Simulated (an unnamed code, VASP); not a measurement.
C11O in VASP and in the unnamed code

```
C O
1.0
     3.64732    0.00000    0.00000
    -1.66588    3.93102    0.00000
     0.00000    0.00000   23.18096
C O
11 1
Direct
  0.50018 0.33339 0.17256
  0.49982 0.66661 0.17256
  0.50018 0.83339 0.22572
  0.49982 0.16661 0.22572
  0.50002 0.33532 0.27887
  0.49998 0.66468 0.27887
  0.50013 0.83665 0.33226
  0.49987 0.16335 0.33226
  0.49976 0.35443 0.38096
  0.50024 0.64557 0.38096
  0.99976 0.35443 0.54704
  0.99976 0.35443 0.49743
```

Alike in both runs: task single point; functional PBE; dispersion D3(BJ); k mesh 8 × 7 × 1; occupations gaussian, width 0.05 eV; no spin polarisation.

```csv
,VASP,unnamed code
version,VASP 6.6.1,unnamed code
potentials or method,"VASP PAW PBE potentials, release 64 (C, O)","scalar-relativistic, plane waves, PAW"
plane-wave cutoff (eV),520,420
valence electrons in the cell,50,50
```

The unnamed code gave:

```
gap on the k mesh at the Fermi level (eV) : none
rms of the force components (eV/Å)        : 1.671
```

Task: Which values does VASP return?

Result: gap on the k mesh at the Fermi level (eV): none; rms of the force components (eV/Å): 1.634.

A gap of «none» marks a metal or a gap that the smearing closes.

Noted on VASP's run: the standard files for N, O and F lose accuracy on very short bonds.

How long it took:

|  | VASP | unnamed code |
| --- | --- | --- |
| wall time | not given | 41 s |
| run on | 1 core | 1 thread |
| processor | virtual AMD Turin | Arm Neoverse V2 |
| launch command | `mpirun -np 1 vasp_std > vasp.out` | `dft run input.yaml --threads 1 --pin off --max-ram 3072MiB --backend cpu --events-out ev --progress --plain --runs-dir out` |

Each run was timed once on a host shared with other jobs, which can slow it. A time includes anything else that the run computed. The unnamed code was a development build. These times show the scale of the cost.
